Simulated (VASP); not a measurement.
CdTe: elastic constants with PBEsol

CdTe:

```
CELL_PARAMETERS angstrom
0.00000 3.22098 3.22098
3.22098 0.00000 3.22098
3.22098 3.22098 0.00000
ATOMIC_POSITIONS crystal
Cd 0.00000 0.00000 0.00000
Te 0.75000 0.75000 0.75000
```

```yaml
Program: VASP 6.6.1
Task: elastic constants
Functional: PBEsol
Potentials_or_basis: VASP PAW PBE potentials, release 64 (Cd, Te)
Cutoff: 600 eV
k_mesh: 6 × 6 × 6
Occupations: gaussian, width 0.01 eV
Spin: no spin polarisation
Dipole_correction: no
Ions_in_elastic_constants: relaxed
Further_INCAR_settings: ALGO = Normal; EDIFF = 1e-08; IBRION = 6; POTIM = 0.015; NSW = 1; ISIF = 3
```

| Item | Value |
| --- | --- |
| Elastic constants C11, C12, C44 | 57, 41, 19 GPa |
| Voigt bulk modulus | 47 GPa |
| Highest phonon frequency at Γ, LO-TO splitting left out | 148 cm⁻¹ |

Phonon frequencies in cm⁻¹ (negative: imaginary):
```csv
q point,frequencies
"(0.000, 0.000, 0.000)",0 0 0 148 148 148
```

Elastic tensor in Voigt notation (GPa, in the Cartesian axes of the cell as first typed):
```
57 41 41  0  0  0
41 57 41  0  0  0
41 41 57  0  0  0
 0  0  0 19  0  0
 0  0  0  0 19  0
 0  0  0  0  0 19
```

Clamped-ion elastic tensor (GPa):
```
57 41 41  0  0  0
41 57 41  0  0  0
41 41 57  0  0  0
 0  0  0 41  0  0
 0  0  0  0 41  0
 0  0  0  0  0 41
```

Run time: 11 min on 1 thread of Oxide Virtual Turin-like Processor, with other jobs on the host, peak memory 0.28 GiB.

On the elastic constants: the cell is under a pressure of 1.1 GPa, the mean of the first three numbers on OUTCAR's first "in kB" line. With IBRION = 6, VASP's tables follow a convention in which the nine constants of the upper-left block (C11, C12, …, C33) lack the cell's pressure, while stability, moduli and sound speeds follow from the slopes of stress against strain, which include it. So 1.1 GPa was added to those nine, and the others, such as C44, are unchanged. That makes C11 57 GPa in place of 56, and the Voigt bulk modulus 47 GPa in place of 46.

Caveat: the cell is under stress, which shifts elastic constants; the PAW data sets were made with another functional, which shifts forces and pressure a little.
